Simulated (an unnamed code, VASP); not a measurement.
One calculation of CuCl, two programs

POSCAR

```
CuCl
1.0
    0.0000000000      2.6787561796      2.6787561796
    2.6787561796      0.0000000000      2.6787561796
    2.6787561796      2.6787561796      0.0000000000
Cu Cl
1 1
Direct
    0.0000000000      0.0000000000      0.0000000000
    0.2500000000      0.2500000000      0.2500000000
```

Contents of INCAR.step1:

```
SYSTEM = CuCl
PREC = Accurate
ENCUT = 520
EDIFF = 1E-5
ISMEAR = 0
SIGMA = 0.01
LREAL = .FALSE.
LASPH = .TRUE.
NELM = 120
ALGO = Normal
ISIF = 2
LWAVE = .TRUE.
LCHARG = .FALSE.
GGA = PE
NBANDS = 16
GGA_COMPAT = .FALSE.
```

The input INCAR.step2:

```
SYSTEM = CuCl
PREC = Accurate
ENCUT = 520
EDIFF = 1E-6
ISMEAR = 0
SIGMA = 0.01
LREAL = .FALSE.
LASPH = .TRUE.
NELM = 120
ALGO = Normal
ISIF = 2
LWAVE = .FALSE.
LCHARG = .FALSE.
GGA = PE
LHFCALC = .TRUE.
HFSCREEN = 0.2079
PRECFOCK = Normal
ISTART = 1
NBANDS = 16
GGA_COMPAT = .FALSE.
```

Contents of KPOINTS:

```
regular mesh
0
G
  4 4 4
  0 0 0
```

Input for the unnamed code:

```yaml
crystal:
  lattice:
    - [0.0, 2.6787561796, 2.6787561796]
    - [2.6787561796, 0.0, 2.6787561796]
    - [2.6787561796, 2.6787561796, 0.0]
  atoms:
    - { symbol: Cu, position: [0.0, 0.0, 0.0] }
    - { symbol: Cl, position: [0.25, 0.25, 0.25] }
kpoints:
  mp_grid: { grid: [4, 4, 4] }
hamiltonian:
  xc: hse06
scf:
  occupations: { method: fixed }
  n_extra_bands: 4
output:
  forces: true
  stress: true
  eigenvalues: true
```

Alike in both runs: task single point; functional HSE06; k mesh 4 × 4 × 4; no spin polarisation.

|  | VASP | unnamed code |
| --- | --- | --- |
| version | VASP 6.6.1 | unnamed code |
| potentials or method | VASP PAW PBE potentials, release 64 (Cu, Cl) | plane waves, PAW |
| plane-wave cutoff (eV) | 520 | 420 |
| occupations | gaussian, width 0.01 eV | fixed |
| valence electrons in the cell | 18 | 26 |

VASP gave:

- gap on the k mesh at the Fermi level (eV): 2.38
- pressure (GPa): 2.4

Q: Which values does the unnamed code return?

A: gap on the k mesh at the Fermi level (eV): 2.42; pressure (GPa): 2.7.

VASP's potentials hold 18 valence electrons a cell and the unnamed code's 26, so a difference there can come from the potentials and not from the codes. The unnamed code's warnings: stress exchange threshold loose, stress scf threshold loose.

The k mesh is coarse, so the values compare programs but aren't converged.

Time and hardware:

|  | unnamed code | VASP |
| --- | --- | --- |
| wall time | 7.2 s | not given |
| run on | 4 threads | 1 core |
| processor | Arm Neoverse N1 | Intel Xeon Platinum 8488C (Sapphire Rapids) |
| launch command | `dft run input.yaml --threads 4 --pin off --max-ram 3686MiB --backend cpu --events-out ev --progress --plain --runs-dir out` | `mpirun -np 1 vasp_std > vasp.out` |

Each time is that of a single run on a shared host, so it is rough. A time includes anything else that the run computed. The unnamed code was a development build.
